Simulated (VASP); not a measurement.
Here is a VASP 6.6.1 calculation.

INCAR

```
  PREC = Accurate
  ENCUT = 520
  EDIFF = 1E-6
  ISMEAR = 0
  SIGMA = 0.1
  LREAL = F
  LASPH = T
  NELM = 100
  ALGO = Normal
  ISIF = 2
  LWAVE = F
  LCHARG = T
  GGA = PE
  LELF = T
  LVHAR = T
  NBANDS = 28
```

The input KPOINTS:

```
Automatic mesh
0
Gamma
  3 3 3
```

File POSCAR:

```
Li2O
1.0
    4.6482780000      2.6836845600      3.0592873100
   -4.6482780000      2.6836845600      3.0592873100
    0.0000000000     -5.3673691100      3.0592873100
Li O
6 3
Direct
    0.6164032200      0.0000000000      0.3835967800
    0.6454838100      0.5000000000      0.3545161900
    0.5000000000      0.3545161900      0.6454838100
    0.0000000000      0.3835967800      0.6164032200
    0.3835967800      0.6164032200      0.0000000000
    0.3545161900      0.6454838100      0.5000000000
    0.7156709300      0.2843290700      0.5000000000
    0.5000000000      0.7156709300      0.2843290700
    0.2843290700      0.5000000000      0.7156709300
```

Potentials or basis: VASP PAW PBE potentials, release 64 (Li_sv, O).

The run is started by

```console
$ cat potpaw_PBE.64/Li_sv/POTCAR potpaw_PBE.64/O/POTCAR > POTCAR
$ mpirun -np 1 vasp_std > vasp.out
```

Question: What does it give for the largest force?

Answer: 0.826 eV/Å.

Question: Predict the band gap on the k mesh.

Answer: 2.80 eV, indirect (least direct gap 2.83 eV).

Forces in eV/Å, atoms in the order of the input:
```
Li   0.154  0.267  0.000
Li   0.413  0.715  0.000
Li   0.413 -0.715  0.000
Li   0.154 -0.267  0.000
Li  -0.308  0.000  0.000
Li  -0.826  0.000  0.000
O   -0.115  0.000  0.000
O    0.057 -0.100  0.000
O    0.057  0.100  0.000
```

 Expect the measured gap to be larger: semilocal functionals such as PBE lack the derivative discontinuity.

Cost: the PBE single point behind this (9 atoms in its input) took 70 s (wall time) on one MPI rank of AMD EPYC 7R43 (Zen 3). The host was shared with other jobs, which can slow a run.
